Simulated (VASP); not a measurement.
Here is a VASP 6.6.1 calculation.

Contents of INCAR:

```
SYSTEM = CO
PREC = Accurate
ENCUT = 1000
EDIFF = 1E-6
ISMEAR = 0
SIGMA = 0.01
LREAL = .FALSE.
LASPH = .TRUE.
NELM = 120
ALGO = Normal
ISIF = 2
LWAVE = .FALSE.
LCHARG = .FALSE.
GGA = PE
NBANDS = 12
GGA_COMPAT = .FALSE.
NELMDL = -8
```

File KPOINTS:

```
regular mesh
0
G
  1 1 1
  0 0 0
```

Contents of POSCAR:

```
CO
1.0
   12.0000000000      0.0000000000      0.0000000000
    0.0000000000     12.5000000000      0.0000000000
    0.0000000000      0.0000000000     13.0000000000
O C
1 1
Direct
    0.5000000000      0.5000000000      0.5436613300
    0.5000000000      0.5000000000      0.4563386700
```

Potentials or basis: VASP PAW PBE potentials, release 64 (O_h, C_h).

Command:

```console
$ cat potpaw_PBE.64/O_h/POTCAR potpaw_PBE.64/C_h/POTCAR > POTCAR
$ mpirun -np 1 vasp_gam > vasp.out
```

**Question.** What does it give for the largest force?

**Answer.** 0.039 eV/Å.

**Question.** Predict the gap between the frontier levels.

**Answer.** 6.98 eV.

Forces on the atoms (eV/Å):
```
O    0.000  0.000  0.039
C    0.000  0.000 -0.039
```

The PBE single point behind this (2 atoms in its input) took 5 min on one MPI rank of Intel Xeon Platinum 8559C (Emerald Rapids). The host was shared with other jobs, which can slow a run.
